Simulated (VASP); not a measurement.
Set up this calculation in VASP 6.6.1, as the native input.

- Task: single point
- Functional: PBE
- Dispersion: D3(BJ)
- Potentials or basis: VASP PAW PBE potentials, release 64 (Si)
- Cutoff: 400 eV
- k mesh: 2 × 2 × 2
- Occupations: gaussian, width 0.05 eV
- Spin: no spin polarisation
- Dipole correction: no
- Further INCAR settings: ALGO = Normal; EDIFF = 1e-06; NBANDS = 48

The structure of Si (a cell with a defect) lies in POSCAR:

```
Si
1.0
    0.0000000000      5.4300000000      5.4300000000
    5.4300000000      0.0000000000      5.4300000000
    5.4300000000      5.4300000000      0.0000000000
Si
17
Direct
    0.0078589319      0.0081885820     -0.0241705341
    0.1286887661      0.1282427256      0.1132939227
   -0.0167513812     -0.0181244936      0.4843379374
    0.1072643646      0.1066472376      0.6090831492
    0.0051241252      0.4998046041      0.0022532228
    0.1367008287      0.6198866483      0.1222610497
    0.0079784530      0.4733948435      0.5105782689
    0.1287608656      0.6108490792      0.6306910681
    0.5003697974      0.0048896869      0.0017349908
    0.6200283610      0.1367381215      0.1219664825
    0.4740066298      0.0075896869      0.5098524862
    0.6120973297      0.1276676796      0.6300409761
    0.5067388582      0.5066966851      0.0090685083
    0.6314890424      0.6312137201      0.1335816759
    0.5004244015      0.4993444751      0.5072546041
    0.6200453959      0.6196135359      0.6390940147
    0.8514574586      0.8506631676      0.3531845304
```

These files were run (other wordings do the same):

INCAR

```
SYSTEM = Si
PREC = Accurate ; ENCUT = 400
EDIFF = 1E-6 ; ISMEAR = 0
SIGMA = 0.05 ; LREAL = .FALSE.
LASPH = .TRUE. ; NELM = 120
ALGO = Normal ; ISIF = 2
LWAVE = .FALSE. ; LCHARG = .TRUE.
GGA = PE ; IVDW = 12
LELF = .TRUE. ; LVHAR = .TRUE.
NBANDS = 48 ; GGA_COMPAT = .FALSE.
```

KPOINTS

```
Automatic mesh
0
G
  2 2 2
  0 0 0
```

Potentials or basis: VASP PAW PBE potentials, release 64 (Si).

The run is started by

```bash
$ cat potpaw_PBE.64/Si/POTCAR > POTCAR
$ mpirun -np 1 vasp_std > vasp.out
```

Results of the run:

```yaml
Pressure: 1.9 GPa
Largest_force: 0.391 eV/Å
Band_gap_on_the_k_mesh: zero (bands 34 and 35 overlap by 0.11 eV)
Dispersion_energy_per_atom: -0.332 eV
```

Caveat: the k points lie up to 0.50 Å⁻¹ apart.

Wall time 100 s on 1 thread of Intel Xeon 8481C, on a shared host, peak memory 0.35 GiB.
